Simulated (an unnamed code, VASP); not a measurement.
One calculation of Rb, two programs

Contents of INCAR:

```
ALGO = Normal
EDIFF = 1E-6
ENCUT = 520
GGA = CA
ISIF = 2
ISMEAR = 1
LASPH = T
LCHARG = F
LREAL = F
LWAVE = F
NBANDS = 10
NELM = 100
PREC = Accurate
SIGMA = 0.1
```

KPOINTS

```
k-points
0
Gamma
  21 21 21
```

The input POSCAR:

```
Rb
1.0
   -2.6913283770      2.6913283770      2.6913283770
    2.6913283770     -2.6913283770      2.6913283770
    2.6913283770      2.6913283770     -2.6913283770
Rb
1
Direct
    0.0000000000      0.0000000000      0.0000000000
```

Input for the unnamed code:

```yaml
crystal:
  lattice:
    - [-2.691328377, 2.691328377, 2.691328377]
    - [2.691328377, -2.691328377, 2.691328377]
    - [2.691328377, 2.691328377, -2.691328377]
  atoms:
    - { symbol: Rb, position: [0.0, 0.0, 0.0] }
kpoints:
  mp_grid: { grid: [21, 21, 21] }
scf:
  occupations: { method: cold, width: 0.1 }
hamiltonian:
  xc: lda
  pseudopotentials: { kind: paw, paw: { folder: soft_1 } }
output:
  forces: true
  stress: true
  populations: false
```

Alike in both runs: task single point; functional LDA; k mesh 21 × 21 × 21; no spin polarisation.

```csv
,VASP,unnamed code
version,VASP 6.6.1,unnamed code
potentials or method,"VASP PAW LDA potentials, release 64 (Rb_sv)","plane-wave PAW, scalar-relativistic"
plane-wave cutoff (eV),520,420
occupations,"methfessel-paxton of order 1, width 0.1 eV","cold, width 0.1 eV"
valence electrons in the cell,9,9
```

```csv
,VASP,unnamed code,unnamed code less VASP
pressure (GPa),0.0,0.0,0.00
```

LDA's correlation is that of Perdew and Zunger in VASP and of Perdew and Wang (1992) in the unnamed code.

Cost of the runs:

- unnamed code: 1.8 s of wall time on 2 threads of an AMD EPYC 9R45 (Zen 5), started by `dft run input.yaml --threads 2 --pin off --max-ram 6144MiB --backend cpu --events-out ev --progress --plain --runs-dir out`.

Each time is that of a single run on a shared host, so it is rough. A run may also have computed things that aren't shown. The unnamed code was a development build. These times show the scale of the cost.
